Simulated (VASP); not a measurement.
The system is InSb.

```
In Sb
1.0
     4.63519    0.00000    0.00000
    -2.31760    4.01420    0.00000
     2.31760   -1.33807    3.78462
In Sb
1 1
Direct
  0.00000 0.00000 0.00000
  0.75000 0.25000 0.75000
```

Base run:

```yaml
Program: VASP 6.6.1
Functional: r2SCAN
Potentials_or_basis: VASP PAW PBE potentials, release 64 (In_d, Sb)
Cutoff: 550 eV
k_mesh: 9 × 9 × 9
Occupations: gaussian, width 0.1 eV
Spin: no spin polarisation
```

Its results: band gap on the k mesh 0.02 eV; pressure 0.0 GPa.

Problem. The run is repeated on the same cell with these changes: functional from r2SCAN to PBE; cutoff from 550 eV to 500 eV. What comes out?

Solution. Band gap on the k mesh zero (filled and empty bands touch); pressure 1.4 GPa.

Caveats: semilocal functionals underestimate gaps, and a narrow one can read as zero; spin-orbit coupling is left out, which moves the levels of the heavy elements; the smearing spreads over this small gap (at least some runs); the PAW data sets were made with another functional, which shifts forces and pressure a little (at least some runs).

Wall time of the runs with 2 atoms in the input: PBE single point, 67 s on one MPI rank of Intel Xeon (Emerald Rapids); r2SCAN single point, 3.4 min on one MPI rank of AMD EPYC (Zen 4). Launch command: `mpirun -np 1 vasp_std > vasp.out`. This isn't a like-for-like benchmark. The hosts were shared, so the times are rough.
